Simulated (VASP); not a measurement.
Input of a VASP 6.6.1 run:

File INCAR:

```
SYSTEM = ScZn
PREC = Accurate
ENCUT = 520
EDIFF = 1E-6
ISMEAR = -1
SIGMA = 0.05
LREAL = .FALSE.
LASPH = .TRUE.
NELM = 100
ALGO = Normal
ISIF = 2
LWAVE = .FALSE.
LCHARG = .FALSE.
GGA = PS
NBANDS = 18
```

The input KPOINTS:

```
Automatic mesh
0
G
  9 9 9
  0 0 0
```

The input POSCAR:

```
ScZn
1.0
    3.3340186900      0.0000000000      0.0000000000
    0.0000000000      3.3340186900      0.0000000000
    0.0000000000      0.0000000000      3.3340186900
Sc Zn
1 1
Direct
   -0.0900000000     -0.0900000000     -0.0900000000
    0.5900000000      0.5900000000      0.5900000000
```

Potentials or basis: VASP PAW PBE potentials, release 64 (Sc_sv, Zn).

The run is started by

```sh
$ cat potpaw_PBE.64/Sc_sv/POTCAR potpaw_PBE.64/Zn/POTCAR > POTCAR
$ mpirun -np 1 vasp_std > vasp.out
```

Question: What does it give for the largest force?

Answer: 14.052 eV/Å.

Question: Predict the pressure.

Answer: 33.2 GPa.

Stress tensor (GPa, compression positive):
```
33.20 32.30 32.30
32.30 33.20 32.30
32.30 32.30 33.20
```

Caveat: the cell differs from its parent crystal (shortest bond scaled by 0.64); the PAW data sets were made with another functional, which shifts forces and pressure a little.

The PBEsol single point behind this (2 atoms in its input) took 41 s on one MPI rank of Intel Xeon 6975P-C (Granite Rapids). The host was shared, so the time is rough.
